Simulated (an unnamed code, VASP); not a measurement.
## One calculation of Na, two programs

Contents of POSCAR:

```
Na
1.0
    3.3818079441      0.0000000000      0.0000000000
    0.0000000000      3.3818079441      0.0000000000
    0.0000000000      0.0000000000      3.3818079441
Na
1
Direct
    0.0000000000      0.0000000000      0.0000000000
```

The input INCAR.step1:

```
PREC = Accurate ; ENCUT = 520
ISMEAR = 0 ; SIGMA = 0.1
LREAL = F ; LASPH = T
NELM = 80 ; NBANDS = 10
GGA = PE ; ALGO = Normal
EDIFF = 1E-4 ; LWAVE = T
LCHARG = F
```

Contents of INCAR.step2:

```
PREC = Accurate ; ENCUT = 520
EDIFF = 1E-6 ; ISMEAR = 0
SIGMA = 0.1 ; LREAL = F
LASPH = T ; NELM = 80
ALGO = Normal ; ISIF = 2
LWAVE = F ; LCHARG = T
METAGGA = R2SCAN ; LMIXTAU = T
LELF = T ; LVHAR = T
NBANDS = 10 ; ISTART = 1
```

File KPOINTS:

```
regular mesh
0
Gamma
  6 6 6
```

Input for the unnamed code:

```yaml
crystal:
  lattice:
    - [3.3818079441, 0.0, 0.0]
    - [0.0, 3.3818079441, 0.0]
    - [0.0, 0.0, 3.3818079441]
  atoms:
    - { symbol: Na, position: [0.0, 0.0, 0.0] }
basis:
  ecutwfc: 500
kpoints:
  mp_grid: { grid: [6, 6, 6] }
hamiltonian:
  xc: r2scan
scf:
  occupations: { method: gaussian, width: 0.1 }
  lower_state_search: "off"
output:
  forces: true
  stress: true
  eigenvalues: true
```

Alike in both runs: task single point; functional r2SCAN; k mesh 6 × 6 × 6; occupations gaussian, width 0.1 eV; no spin polarisation.

|  | VASP | unnamed code |
| --- | --- | --- |
| version | VASP 6.6.1 | unnamed code |
| potentials or method | VASP PAW PBE potentials, release 64 (Na_pv) | scalar-relativistic, plane waves, PAW |
| plane-wave cutoff (eV) | 520 | 500 |
| valence electrons in the cell | 7 | 9 |

The unnamed code gave:

```
gap on the k mesh at the Fermi level (eV) : none
pressure (GPa)                            : 0.2
```

Task: Which values does VASP return?

Result: gap on the k mesh at the Fermi level (eV): none; pressure (GPa): 0.4.

VASP's potentials were made for PBE, not for r2SCAN. A gap of «none» marks a metal or a gap that the smearing closes. VASP's potentials hold 7 valence electrons a cell and the unnamed code's 9, so a difference there can come from the potentials and not from the codes.
